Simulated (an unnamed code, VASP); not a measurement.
## Two plane-wave programs on NaMgI3

The input POSCAR:

```
NaMgI3
1.0
    5.8462119105      0.0000000000      0.0000000000
    0.0000000000      5.8462119105      0.0000000000
    0.0000000000      0.0000000000      5.8462119105
Na Mg I
1 1 3
Direct
    0.0000000000      0.0000000000      0.0000000000
    0.5000000000      0.5000000000      0.5000000000
    0.5000000000      0.5000000000      0.0000000000
    0.5000000000      0.0000000000      0.5000000000
    0.0000000000      0.5000000000      0.5000000000
```

Contents of INCAR.step1:

```
SYSTEM = NaMgI3
  PREC = Accurate
  ENCUT = 520
  EDIFF = 1E-5
  ISMEAR = 0
  SIGMA = 0.01
  LREAL = .False.
  LASPH = .True.
  NELM = 100
  ALGO = Normal
  ISIF = 2
  LWAVE = .True.
  GGA = PE
  NBANDS = 23
  KPAR = 4
```

The input INCAR.step2:

```
SYSTEM = NaMgI3
  PREC = Accurate
  ENCUT = 520
  EDIFF = 1E-6
  ISMEAR = 0
  SIGMA = 0.01
  LREAL = .False.
  LASPH = .True.
  NELM = 100
  ALGO = Normal
  ISIF = 2
  LWAVE = .False.
  LCHARG = .True.
  GGA = PE
  LHFCALC = .True.
  HFSCREEN = 0.2079
  PRECFOCK = Fast
  LVHAR = .True.
  ISTART = 1
  NBANDS = 23
  KPAR = 4
```

File KPOINTS:

```
Automatic mesh
0
Gamma
  4 4 4
  0 0 0
```

Input for the unnamed code:

```yaml
crystal:
  lattice:
    - [5.8462119105, 0.0, 0.0]
    - [0.0, 5.8462119105, 0.0]
    - [0.0, 0.0, 5.8462119105]
  atoms:
    - { symbol: Na, position: [0.0, 0.0, 0.0] }
    - { symbol: Mg, position: [0.5, 0.5, 0.5] }
    - { symbol: I, position: [0.5, 0.5, 0.0] }
    - { symbol: I, position: [0.5, 0.0, 0.5] }
    - { symbol: I, position: [0.0, 0.5, 0.5] }
kpoints:
  mp_grid: { grid: [4, 4, 4] }
  band_path:
    path: [[0.0, 0.0, 0.0], [0.0, 0.5, 0.0], [0.5, 0.5, 0.0], [0.5, 0.5, 0.5]]
    npoints: 1
hamiltonian:
  xc: hse06
scf:
  occupations: { method: fixed }
  n_extra_bands: 5
output:
  forces: true
  stress: true
  eigenvalues: true
  write_density: true
  write_potential: true
  elf: true
  volumetric_format: npy
```

Change from the starting cell: strain +1.0%.

Alike in both runs: task single point; functional HSE06; k mesh 4 × 4 × 4; no spin polarisation.

```csv
,VASP,unnamed code
version,VASP 6.6.1,unnamed code
potentials or method,"VASP PAW PBE potentials, release 64 (Na_pv, Mg, I)","plane waves, PAW"
plane-wave cutoff (eV),520,420
occupations,"gaussian, width 0.01 eV",fixed
valence electrons in the cell,30,70
```

VASP gave:

- gap on the k mesh at the Fermi level (eV): 2.02
- pressure (GPa): -0.7

Task: What did the unnamed code give for the same quantities?

Result: gap on the k mesh at the Fermi level (eV): 2.05; pressure (GPa): -0.7.

VASP's potentials hold 30 valence electrons a cell and the unnamed code's 70, so a difference there can come from the potentials and not from the codes. The unnamed code's warnings: stress exchange threshold loose, stress scf threshold loose.

Spin-orbit coupling is off throughout.

Run times:

- unnamed code: 88 s of wall time on 4 threads of an Arm Neoverse V1, started by `dft run input.yaml --threads 4 --pin off --max-ram 4608MiB --backend cpu --events-out ev --progress --plain --runs-dir out`.

Each time is that of a single run on a shared host, so it is rough. A run may also have computed things that aren't shown. The unnamed code was a development build. These times show the scale of the cost.
